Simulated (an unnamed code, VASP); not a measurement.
## One calculation of CdRe2, two programs

```
Cd Re
1.0
     0.00000    3.81133    3.81133
     3.81133    0.00000    3.81133
     3.81133    3.81133    0.00000
Cd Re
2 4
Cartesian
  0.0000 0.0000 0.0000
  1.9057 1.9057 1.9057
  4.7642 4.7642 4.7642
  4.7642 2.8585 2.8585
  2.8585 2.8585 4.7642
  2.8585 4.7642 2.8585
```

Change from the starting cell: species swapped into the ErPt2 type (Fd-3m, No. 227).

Alike in both runs: task relaxation of cell and atoms; functional PBE; k mesh 4 × 4 × 4; occupations gaussian, width 0.1 eV; no spin polarisation.

```csv
,VASP,unnamed code
version,VASP 6.6.1,unnamed code
potentials or method,"VASP PAW PBE potentials, release 64 (Cd, Re)","scalar-relativistic, plane waves, PAW"
plane-wave cutoff (eV),600,420
valence electrons in the cell,52,100
```

```tsv
	VASP	unnamed code	unnamed code less VASP
gap on the k mesh at the Fermi level, each at its own relaxed structure (eV)	none	none	-
relaxed volume (Å³/atom)	17.43	17.43	+0.004
relaxed length of the cell vector where the two differ most in proportion (Å)	5.288	5.289	+0.0005
```

A gap of «none» marks a metal or a gap that the smearing closes. VASP's potentials hold 52 valence electrons a cell and the unnamed code's 100, so a difference there can come from the potentials and not from the codes.

Neither program's run includes spin-orbit coupling.

How long it took:

- unnamed code: 20 s of wall time on 1 thread of an Arm Neoverse V1, started by `dft run input.yaml --threads 1 --pin off --max-ram 2048MiB --backend cpu --events-out ev --progress --plain --runs-dir out`.

Each time is that of a single run on a host shared with other jobs, which can slow it. The unnamed code's time covers its whole relaxation, of 5 steps. The unnamed code was a development build. These times show the scale of the cost.
